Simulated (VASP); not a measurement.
Rh, 2 atoms in the cell. The structure is cubic, space group Fd-3m (No. 227). Conventional cell: a = 5.559 Å, b = 5.559 Å, c = 5.559 Å, α = 90.00°, β = 90.00°, γ = 90.00°. Rh (site symmetry -43m) has 4 Rh at 2.41 Å within 3.2 Å. This isn't the form of Rh at room conditions, which is fcc.

* Program: VASP 6.6.1
* Task: single point
* Functional: PBE
* Potentials or basis: VASP PAW PBE potentials, release 64 (Rh_pv)
* Cutoff: 520 eV
* k mesh: 11 × 11 × 11
* Occupations: fermi-dirac, width 0.08 eV
* Spin: no spin polarisation
* Dipole correction: no
* Further INCAR settings: ALGO = Normal; EDIFF = 1e-06; NBANDS = 22

Potentials or basis: VASP PAW PBE potentials, release 64 (Rh_pv).

Run with:

```console
$ cat potpaw_PBE.64/Rh_pv/POTCAR > POTCAR
$ mpirun -np 1 vasp_std > vasp.out
```

Hardware: 1 thread of AMD EPYC 7R13, with other jobs on the host.

Q: How long does it take, and how much memory?

A: Run time: 59 s on 1 thread of AMD EPYC 7R13 (shared host), peak memory 0.16 GiB. Counts: scf iterations 11, k points 56.
